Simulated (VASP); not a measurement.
# AlCu3 (Fm-3m) in VASP: single point with PBEsol

Aim: the single point of AlCu3 with PBEsol.

Program: VASP 6.6.1. These are calculated values, not measurements. Logs are shortened: lines on timing, memory, paths and dates and some standing lists are left out, and cuts for length are marked.

**1. The cell of the first run**

The structure is cubic, space group Fm-3m (No. 225). Conventional cell: a = 5.768 Å, b = 5.768 Å, c = 5.768 Å, α = 90.00°, β = 90.00°, γ = 90.00°. Al (site symmetry m-3m) has 14 Cu at 2.50 to 2.88 Å within 3.3 Å. Cu (site symmetry m-3m) has 8 Cu at 2.50 Å and 6 Al at 2.88 Å within 3.3 Å. Within 3.3 Å of Cu (site symmetry -43m) lie 4 Al at 2.50 Å and 10 Cu at 2.50 to 2.88 Å.

**2. Single point, PBEsol**

Contents of INCAR:

```
PREC = Accurate
ENCUT = 600
EDIFF = 1E-6
ISMEAR = 0
SIGMA = 0.05
LREAL = False
LASPH = True
NELM = 120
ALGO = Normal
ISIF = 2
LWAVE = False
LCHARG = False
GGA = PS
NBANDS = 26
GGA_COMPAT = False
```

Contents of KPOINTS:

```
regular mesh
0
Gamma
  6 6 6
```

Contents of POSCAR:

```
AlCu3
1.0
    0.0000000000      2.8838739091      2.8838739091
    2.8838739091      0.0000000000      2.8838739091
    2.8838739091      2.8838739091      0.0000000000
Al Cu
1 3
Direct
    0.0000000000      0.0000000000      0.0000000000
    0.5000000000      0.5000000000      0.5000000000
    0.2500000000      0.2500000000      0.2500000000
    0.7500000000      0.7500000000      0.7500000000
```

Potentials or basis: VASP PAW PBE potentials, release 64 (Al, Cu).

Launch:

```console
$ cat potpaw_PBE.64/Al/POTCAR potpaw_PBE.64/Cu/POTCAR > POTCAR
$ mpirun -np 1 vasp_std > vasp.out
```

OUTCAR:

```text
PREC = Accurate
   ENCUT = 600
   EDIFF = 1E-6
   ISMEAR = 0
   LREAL = False
   LASPH = True
   NELM = 120
   ISIF = 2
   GGA = PS

 ion  position               nearest neighbor table
   1  0.000  0.000  0.000-   4 2.50   4 2.50   4 2.50   3 2.50   4 2.50   3 2.50   3 2.50   3 2.50
                             2 2.88   2 2.88   2 2.88   2 2.88   2 2.88   2 2.88
   2  0.500  0.500  0.500-   3 2.50   3 2.50   3 2.50   3 2.50   4 2.50   4 2.50   4 2.50   4 2.50
                             1 2.88   1 2.88   1 2.88   1 2.88   1 2.88   1 2.88
   3  0.250  0.250  0.250-   1 2.50   1 2.50   1 2.50   1 2.50   2 2.50   2 2.50   2 2.50   2 2.50

   4  0.750  0.750  0.750-   2 2.50   2 2.50   2 2.50   1 2.50   2 2.50   1 2.50   1 2.50   1 2.50

  LATTYP: Found a face centered cubic cell.
 ALAT       =     5.7677478182

  Lattice vectors:

 A1 = (   0.0000000000,   2.8838739091,   2.8838739091)
 A2 = (   2.8838739091,   0.0000000000,   2.8838739091)
 A3 = (   2.8838739091,   2.8838739091,   0.0000000000)

Analysis of symmetry for initial positions (statically):
=====================================================================
 Subroutine PRICEL returns:
 Original cell was already a primitive cell.

 Routine SETGRP: Setting up the symmetry group for a
 face centered cubic supercell.

 Subroutine GETGRP returns: Found 48 space group operations
 (whereof 48 operations were pure point group operations)
 out of a pool of 48 trial point group operations.

The static configuration has the point symmetry O_h .

Analysis of symmetry for dynamics (positions and initial velocities):
=====================================================================
 Subroutine PRICEL returns:
 Original cell was already a primitive cell.

 Routine SETGRP: Setting up the symmetry group for a
 face centered cubic supercell.

 Subroutine GETGRP returns: Found 48 space group operations
 (whereof 48 operations were pure point group operations)
 out of a pool of 48 trial point group operations.

The dynamic configuration has the point symmetry O_h .

 Subroutine INISYM returns: Found 48 space group operations
 (whereof 48 operations are pure point group operations),
 and found     1 'primitive' translations

----------------------------------------------------------------------------------------

                                     Primitive cell

  volume of cell :      47.9688

  direct lattice vectors                    reciprocal lattice vectors
     0.000000000  2.883873909  2.883873909    -0.173377899  0.173377899  0.173377899
     2.883873909  0.000000000  2.883873909     0.173377899 -0.173377899  0.173377899
     2.883873909  2.883873909  0.000000000     0.173377899  0.173377899 -0.173377899

  length of vectors
     4.078413594  4.078413594  4.078413594     0.300299330  0.300299330  0.300299330

  position of ions in fractional coordinates (direct lattice)
     0.000000000  0.000000000  0.000000000
     0.500000000  0.500000000  0.500000000
     0.250000000  0.250000000  0.250000000
     0.750000000  0.750000000  0.750000000

  ion indices of the primitive-cell ions
   primitive index   ion index
                 1           1
                 2           2
                 3           3
                 4           4

----------------------------------------------------------------------------------------

 KPOINTS: regular mesh

Automatic generation of k-mesh.
 Grid dimensions read from file:
 generate k-points for:    6    6    6

 Generating k-lattice:

  Cartesian coordinates                     Fractional coordinates (reciprocal lattice)
    -0.028896317  0.028896317  0.028896317     0.166666667  0.000000000  0.000000000
     0.028896317 -0.028896317  0.028896317     0.000000000  0.166666667  0.000000000
     0.028896317  0.028896317 -0.028896317     0.000000000  0.000000000  0.166666667

  Length of vectors
     0.050049888  0.050049888  0.050049888

  Shift w.r.t. Gamma in fractional coordinates (k-lattice)
     0.000000000  0.000000000  0.000000000

 Subroutine IBZKPT returns following result:
 ===========================================

 Found     16 irreducible k-points:

 Following reciprocal coordinates:
            Coordinates               Weight
  0.000000  0.000000  0.000000      1.000000
  0.166667  0.000000  0.000000      8.000000
  0.333333  0.000000  0.000000      8.000000
  0.500000  0.000000  0.000000      4.000000
  0.166667  0.166667  0.000000      6.000000
  0.333333  0.166667  0.000000     24.000000
[... 8 lines left out ...]
 -0.333333  0.333333  0.166667     24.000000
 -0.333333  0.500000  0.166667     12.000000
   k-points           NKPTS =     16   k-points in BZ     NKDIM =     16   number of bands    NBANDS=     26
   number of dos      NEDOS =    301   number of ions     NIONS =      4
   total plane-waves  NPLWV =  46656
   dimension x,y,z NGX =    36 NGY =   36 NGZ =   36
   dimension x,y,z NGXF=    72 NGYF=   72 NGZF=   72
   ions per type =               1   3
   NGX,Y,Z   is equivalent  to a cutoff of  14.67, 14.67, 14.67 a.u.
   NGXF,Y,Z  is equivalent  to a cutoff of  29.35, 29.35, 29.35 a.u.
 SYSTEM =  unknown system
   PREC   = accura    normal or accurate (medium, high low for compatibility)
   ISTART =      0    job   : 0-new  1-cont  2-samecut
   ICHARG =      2    charge: 1-file 2-atom 10-const
   ISPIN  =      1    spin polarized calculation?
   LNONCOLLINEAR =      F non collinear calculations
   LSORBIT =      F    spin-orbit coupling
   LASPH  =      T    aspherical Exc in radial PAW
   ENCUT  =  600.0 eV  44.10 Ry    6.64 a.u.   8.15  8.15  8.15*2*pi/ulx,y,z
   NELM   =    120;   NELMIN=  2; NELMDL= -5     # of ELM steps
   EDIFF  = 0.1E-05   stopping-criterion for ELM
   LREAL  =      F    real-space projection
   EDIFFG = 0.1E-04   stopping-criterion for IOM
   NSW    =      0    number of steps for IOM
   IBRION =     -1    ionic relax: 0-MD 1-quasi-New 2-CG
   NFREE  =      0    steps in history (QN), initial steepest desc. (CG)
   ISIF   =      2    stress and relaxation
   ISYM   =      2    0-nonsym 1-usesym 2-fastsym
   POTIM  = 0.5000    time-step for ionic-motion
   TEBEG  =    0.0;   TEEND  =   0.0 temperature during run
   PSTRESS=    0.0 pullay stress
   NELECT =      36.0000    total number of electrons
   NUPDOWN=      -1.0000    fix difference up-down
   EMIN   =  10.00;   EMAX   =-10.00  energy-range for DOS
   EFERMI =   0.00;   METHOD = LEGACY
   ISMEAR =     0;   SIGMA  =   0.05  broadening in eV -4-tet -1-fermi 0-gaus
   EFERMI_NEDOS =   21; number of points for ismear=-14 and -15
   IALGO  =     38    algorithm
   IMIX   =      4    mixing-type and parameters
     AMIX     =   0.40;   BMIX     =  1.00
     AMIX_MAG =   1.60;   BMIX_MAG =  1.00
  volume/ion in A,a.u.               =      11.99        80.93
  Fermi-wavevector in a.u.,A,eV,Ry     =   1.487725  2.811393 30.114134  2.213326
  Thomas-Fermi vector in A             =   2.600850
   LORBIT       =      0    0 simple, 1 ext, 2 COOP (PROOUT), +10 PAW based schemes
   GGA     = PS    functional components
   LHFCALC =     F    Hartree Fock is set to
   AEXX    =    0.0000 exact exchange contribution
   IVDW    =     0    specifies the selected vdW correction
   LEPSILON=     F    determine dielectric tensor
   LRPA    =     F    only Hartree local field effects (RPA)
 non-spin polarized calculation
 Gauss-broadening in eV      SIGMA  =   0.05
  energy-cutoff  :      600.00
  volume of cell :       47.97
 maximum number of plane-waves:      1639
 NGX is ok and might be reduce to    36

 number of electron      36.0000014 magnetization

 Free energy of the ion-electron system (eV)
  ---------------------------------------------------
  ext. energy  EPLUGINS =         0.00000000
  ---------------------------------------------------
  free energy    TOTEN  =       -17.71546895 eV

  energy without entropy =      -17.71406682  energy(sigma->0) =      -17.71476788

 E-fermi :   8.5969     XC(G=0): -12.4957

 val. band max:        8.5743857167   @ k =  -0.1667   0.1667   0.0000
 cond. band min:       8.6768648277   @ k =  -0.1667   0.1667   0.0000
 fundamental gap:      0.1024791110
 Fermi energy:         8.5969377872

 k-point     1 :       0.0000    0.0000    0.0000
  band No.  band energies     occupation
      1      -2.0645      2.00000
      2       3.8458      2.00000
      3       3.8458      2.00000
      4       3.9314      2.00000
      5       3.9314      2.00000
      6       3.9314      2.00000
[... 18 lines left out ...]
     25      15.4216      0.00000
     26      15.4216      0.00000

 k-point     2 :       0.1667    0.0000    0.0000
  band No.  band energies     occupation
      1      -1.6796      2.00000
      2       3.7758      2.00000
      3       3.8085      2.00000
      4       3.8085      2.00000
      5       4.1300      2.00000
      6       4.1300      2.00000
[... 18 lines left out ...]
     25      15.0055      0.00000
     26      15.7372      0.00000

 k-point     3 :       0.3333    0.0000    0.0000
  band No.  band energies     occupation
      1      -0.5631      2.00000
      2       2.9810      2.00000
      3       3.8977      2.00000
      4       3.8977      2.00000
      5       4.3884      2.00000
      6       4.3884      2.00000
[... 18 lines left out ...]
     25      16.9172      0.00000
     26      17.9931      0.00000

 k-point     4 :       0.5000    0.0000    0.0000
  band No.  band energies     occupation
      1       0.9447      2.00000
      2       1.3810      2.00000
      3       3.9841      2.00000
      4       3.9841      2.00000
      5       4.4289      2.00000
      6       4.4760      2.00000
[... 18 lines left out ...]
     25      19.0235      0.00000
     26      21.0154      0.00000
[... 264 lines left out ...]
      1       0.3612      2.00000
      2       2.9103      2.00000
      3       3.5853      2.00000
      4       3.9587      2.00000
      5       4.2312      2.00000
      6       4.5303      2.00000
[... 18 lines left out ...]
     25      19.3627      0.00000
     26      19.4940      0.00000

 k-point    15 :      -0.3333    0.3333    0.1667
  band No.  band energies     occupation
      1       1.5798      2.00000
      2       2.2106      2.00000
      3       3.2596      2.00000
      4       3.8127      2.00000
      5       4.3461      2.00000
      6       4.5519      2.00000
[... 18 lines left out ...]
     25      19.0974      0.00000
     26      20.6386      0.00000

 k-point    16 :      -0.3333    0.5000    0.1667
  band No.  band energies     occupation
      1       1.9330      2.00000
      2       2.4231      2.00000
      3       3.2250      2.00000
      4       3.3563      2.00000
      5       4.5263      2.00000
      6       4.6064      2.00000
[... 18 lines left out ...]
     25      20.9298      0.00000
     26      21.9349      0.00000

------------------------ aborting loop because EDIFF is reached ----------------------------------------

  FORCE on cell =-STRESS in cart. coord.  units (eV):
  Direction    XX          YY          ZZ          XY          YZ          ZX
  --------------------------------------------------------------------------------------
  -------------------------------------------------------------------------------------
  Total        0.2075984      0.2075984      0.2075984     -0.0000000      0.0000000      0.0000000
  in kB        6.9338713      6.9338713      6.9338713     -0.0000000      0.0000000      0.0000000
  external PRESSURE =       6.9338713 kB  Pullay stress =       0.0000000 kB

 VOLUME and BASIS-vectors are now :
 -----------------------------------------------------------------------------
  energy-cutoff  :      600.00
  volume of cell :       47.97
      direct lattice vectors                 reciprocal lattice vectors
     0.000000000  2.883873909  2.883873909    -0.173377899  0.173377899  0.173377899
     2.883873909  0.000000000  2.883873909     0.173377899 -0.173377899  0.173377899
     2.883873909  2.883873909  0.000000000     0.173377899  0.173377899 -0.173377899

 POSITION                                       TOTAL-FORCE (eV/Angst)
 -----------------------------------------------------------------------------------
      0.00000      0.00000      0.00000        -0.000000      0.000000     -0.000000
      2.88387      2.88387      2.88387        -0.000000      0.000000     -0.000000
      1.44194      1.44194      1.44194        -0.000000     -0.000000     -0.000000
      4.32581      4.32581      4.32581         0.000000      0.000000      0.000000
 -----------------------------------------------------------------------------------
    total drift:                                0.000000      0.000000      0.000000

  FREE ENERGIE OF THE ION-ELECTRON SYSTEM (eV)
  ---------------------------------------------------
  free  energy   TOTEN  =       -17.7154689469 eV

  energy  without entropy=      -17.7140668214  energy(sigma->0) =      -17.71476788
```

It took 34 s on 1 thread of Intel Xeon 8481C, shared host; peak memory 0.2 GiB.

Results:

* Free energy: -17.7155 eV
* Pressure: 0.7 GPa
* Band gap on the k mesh: zero (bands 18 and 19 overlap by 5.88 eV)

Levels at points of the mesh, in eV from the Fermi level:
```csv
k point,band 14,band 15,band 16,band 17,band 18,band 19,band 20,band 21
"(0.00, 0.00, 0.00)",-2.63,-2.51,-2.51,3.75,3.75,3.75,4.16,4.16
"(0.50, 0.00, 0.00)",-2.62,-2.46,-2.46,-2.18,2.67,2.67,2.93,2.93
"(0.50, 0.50, 0.00)",-2.38,-2.38,-2.33,-2.18,-2.18,-2.13,1.98,2.35
```

Caveat: the PAW data sets were made with another functional, which shifts forces and pressure a little.

The gap in the log of VASP goes by the Fermi energy; the results here count the filled bands.